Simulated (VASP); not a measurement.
A run of VASP 6.6.1 is set up as follows.

File INCAR:

```
SYSTEM = Pd
PREC = Accurate ; ENCUT = 500
EDIFF = 1E-6 ; ISMEAR = -1
SIGMA = 0.08 ; LREAL = .False.
LASPH = .True. ; NELM = 120
ALGO = Normal ; ISIF = 2
LWAVE = .False. ; LCHARG = .False.
GGA = CA ; NBANDS = 11
GGA_COMPAT = .False.
```

KPOINTS

```
Automatic mesh
0
Gamma
  20 20 20
  0 0 0
```

Contents of POSCAR:

```
Pd
1.0
    0.0000000000      1.6286404724      1.6286404724
    1.6286404724      0.0000000000      1.6286404724
    1.6286404724      1.6286404724      0.0000000000
Pd
1
Direct
    0.0000000000      0.0000000000      0.0000000000
```

Potentials or basis: VASP PAW LDA potentials, release 64 (Pd).

Launch:

```sh
$ cat potpaw_LDA.64/Pd/POTCAR > POTCAR
$ mpirun -np 1 vasp_std > vasp.out
```

**Question.** Estimate the band gap on the k mesh.

**Answer.** Zero (bands 5 and 6 overlap by 4.00 eV).

**Question.** What does it give for the pressure?

**Answer.** 404.4 GPa.

Caveat: the cell stands under pressure.

Run time: the LDA single point behind this needed 17 s of wall time on one MPI rank of Intel Xeon 8481C. The host was shared, so the time is rough.
